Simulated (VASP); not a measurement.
# NiO2 (P-3m1) in VASP: a series of runs, part 2 of 2

VASP 6.6.1. The steps go on from the part before.

### 3 Single point, PBEsol

This run uses another cell than the first one, of the same volume but with other edges.

INCAR reads:

```
SYSTEM = NiO2
  ALGO = Normal
  EDIFF = 1E-6
  ENCUT = 700
  GGA = PS
  GGA_COMPAT = .False.
  ISIF = 2
  ISMEAR = 0
  LASPH = .True.
  LCHARG = .False.
  LREAL = .False.
  LWAVE = .False.
  NBANDS = 22
  NELM = 120
  PREC = Accurate
  SIGMA = 0.05
```

KPOINTS reads:

```
k-points
0
Gamma
  12 12 6
  0 0 0
```

POSCAR reads:

```
NiO2
1.0
    2.6203390588      0.0000000000      0.0000000000
   -1.3101695294      2.2692801914      0.0000000000
    0.0000000000      0.0000000000      5.5094805967
Ni O
1 2
Direct
    0.0000000000      0.0000000000      0.5000000000
    0.6666666667      0.3333333333      0.6912080179
    0.3333333333      0.6666666667      0.3087919821
```

Potentials or basis: VASP PAW PBE potentials, release 64 (Ni_sv_GW, O).

Started as:

```bash
cat potpaw_PBE.64/Ni_sv_GW/POTCAR potpaw_PBE.64/O/POTCAR > POTCAR
mpirun -np 1 vasp_std > vasp.out
```

OUTCAR:

```text
SYSTEM = NiO2
   EDIFF = 1E-6
   ENCUT = 700
   GGA = PS
   ISIF = 2
   ISMEAR = 0
   LASPH = .True.
   LREAL = .False.
   NELM = 120
   PREC = Accurate

 ion  position               nearest neighbor table
   1  0.000  0.000  0.500-   2 1.84   3 1.84   3 1.84   2 1.84   2 1.84   3 1.84
   2  0.667  0.333  0.691-   1 1.84   1 1.84   1 1.84
   3  0.333  0.667  0.309-   1 1.84   1 1.84   1 1.84

  LATTYP: Found a hexagonal cell.
 ALAT       =     2.6203390588
 C/A-ratio  =     2.1025830906

  Lattice vectors:
[... 792 lines left out ...]

  FORCE on cell =-STRESS in cart. coord.  units (eV):
  Direction    XX          YY          ZZ          XY          YZ          ZX
  --------------------------------------------------------------------------------------
  -------------------------------------------------------------------------------------
  Total        4.0540929      4.0540929     -1.6810425      0.0000000     -0.0000000      0.0000000
  in kB      198.2658942    198.2658942    -82.2115839      0.0000000     -0.0000000      0.0000000
  external PRESSURE =     104.7734015 kB  Pullay stress =       0.0000000 kB

 VOLUME and BASIS-vectors are now :
 -----------------------------------------------------------------------------
  energy-cutoff  :      700.00
  volume of cell :       32.76
      direct lattice vectors                 reciprocal lattice vectors
     2.620339059  0.000000000  0.000000000     0.381630002  0.220334184  0.000000000
    -1.310169529  2.269280191  0.000000000     0.000000000  0.440668369  0.000000000
     0.000000000  0.000000000  5.509480597     0.000000000  0.000000000  0.181505313

 POSITION                                       TOTAL-FORCE (eV/Angst)
 -----------------------------------------------------------------------------------
      0.00000      0.00000      2.75474         0.000000      0.000000      0.000000
      1.31017      0.75643      3.80820        -0.000000     -0.000000     -0.738759
     -0.00000      1.51285      1.70128         0.000000      0.000000      0.738759
 -----------------------------------------------------------------------------------
    total drift:                               -0.000000      0.000000      0.000000

  FREE ENERGIE OF THE ION-ELECTRON SYSTEM (eV)
  ---------------------------------------------------
  free  energy   TOTEN  =       -19.4380602864 eV

  energy  without entropy=      -19.4380602864  energy(sigma->0) =      -19.43806029
```

Run time: 53 s. Hardware: 1 thread of Intel Xeon 6975P-C (Granite Rapids), shared host; peak memory 0.27 GiB.

Results:

```
Free energy            : -19.4381 eV
Pressure               : 10.5 GPa
Largest force          : 0.739 eV/Å
Band gap on the k mesh : 1.39 eV (least direct gap 1.46 eV)
```

Forces on the atoms (eV/Å):
```
Ni   0.000  0.000  0.000
O    0.000  0.000 -0.739
O    0.000  0.000  0.739
```

Caveat: the stress differs along the axes, from -8 to 20 GPa; the PAW data sets were made with another functional, which shifts forces and pressure a little; the run has no spin polarisation. A k mesh can miss the band edges.

### 4 Single point, PBEsol

This run uses another cell than the first one, of the same volume but with other edges.

INCAR reads:

```
SYSTEM = NiO2
PREC = Accurate
ENCUT = 700
EDIFF = 1E-6
ISMEAR = 0
SIGMA = 0.05
LREAL = .FALSE.
LASPH = .TRUE.
NELM = 120
ALGO = Normal
ISIF = 2
LWAVE = .FALSE.
LCHARG = .FALSE.
GGA = PS
NBANDS = 22
GGA_COMPAT = .FALSE.
```

KPOINTS reads:

```
Automatic mesh
0
G
  12 12 6
  0 0 0
```

POSCAR reads:

```
NiO2
1.0
    2.6974517026      0.0000000000      0.0000000000
   -1.3487258513      2.3360616999      0.0000000000
    0.0000000000      0.0000000000      5.1989816428
Ni O
1 2
Direct
    0.0000000000      0.0000000000      0.5000000000
    0.6666666667      0.3333333333      0.6912080179
    0.3333333333      0.6666666667      0.3087919821
```

Started as:

```bash
cat potpaw_PBE.64/Ni_sv_GW/POTCAR potpaw_PBE.64/O/POTCAR > POTCAR
mpirun -np 1 vasp_std > vasp.out
```

It took 63 s on 1 thread of AMD EPYC 9R45 (Zen 5), shared host; peak memory 0.24 GiB.

The run converged. Its results:

```yaml
Free_energy: -19.6894 eV
Pressure: 5.5 GPa
Largest_force: 0.338 eV/Å
Band_gap_on_the_k_mesh: 1.23 eV (least direct gap 1.38 eV)
```

Forces on the atoms (eV/Å):
```
Ni   0.000  0.000  0.000
O    0.000  0.000 -0.338
O    0.000  0.000  0.338
```

Stress tensor (GPa, compression positive):
```
10.33  0.00  0.00
 0.00 10.33  0.00
 0.00  0.00 -4.12
```

Levels at points of the mesh, in eV from the valence-band top:
```
           k point  band 13  band 14  band 15  band 16  band 17  band 18
(0.00, 0.00, 0.00)    -0.85    -0.85    -0.41     2.46     2.46     7.86
(0.50, 0.00, 0.00)    -1.68    -1.55    -0.83     1.97     2.35    12.50
(0.00, 0.00, 0.50)    -0.86    -0.86    -0.18     2.47     2.47     9.79
(0.50, 0.00, 0.50)    -1.71    -1.55    -0.86     1.97     2.32    11.99
```

Caveat: the stress differs along the axes, from -4 to 10 GPa; the PAW data sets were made with another functional, which shifts forces and pressure a little; the run has no spin polarisation. A k mesh can miss the band edges.

### 5 The runs side by side

```tsv
cell	gap on the mesh (eV)	pressure (GPa)	largest force (eV/Å)
a = 2.863, b = 2.863, c = 4.615 Å, angles 90.0, 90.0, 120.0°, 3 atoms	0.86	-4.6	0.29
a = 2.620, b = 2.620, c = 5.509 Å, angles 90.0, 90.0, 120.0°, 3 atoms	1.39	10.5	0.74
a = 2.697, b = 2.697, c = 5.199 Å, angles 90.0, 90.0, 120.0°, 3 atoms	1.23	5.5	0.34
```

Alike in all rows: task single point; level PBEsol; potentials or basis VASP PAW PBE potentials, release 64 (Ni_sv_GW, O); no spin polarisation; k mesh 12 × 12 × 6; cutoff (eV) 700; smearing gaussian 0.05 eV.

Caveats: the PAW data sets were made with another functional, which shifts forces and pressure a little; the run has no spin polarisation; the stress differs along the axes, from -8 to 2 GPa (at least some runs); the stress differs along the axes, from -8 to 20 GPa (at least some runs); the stress differs along the axes, from -4 to 10 GPa (at least some runs).

Total energies depend on the potentials used, so only differences within one code and one set of settings carry meaning.
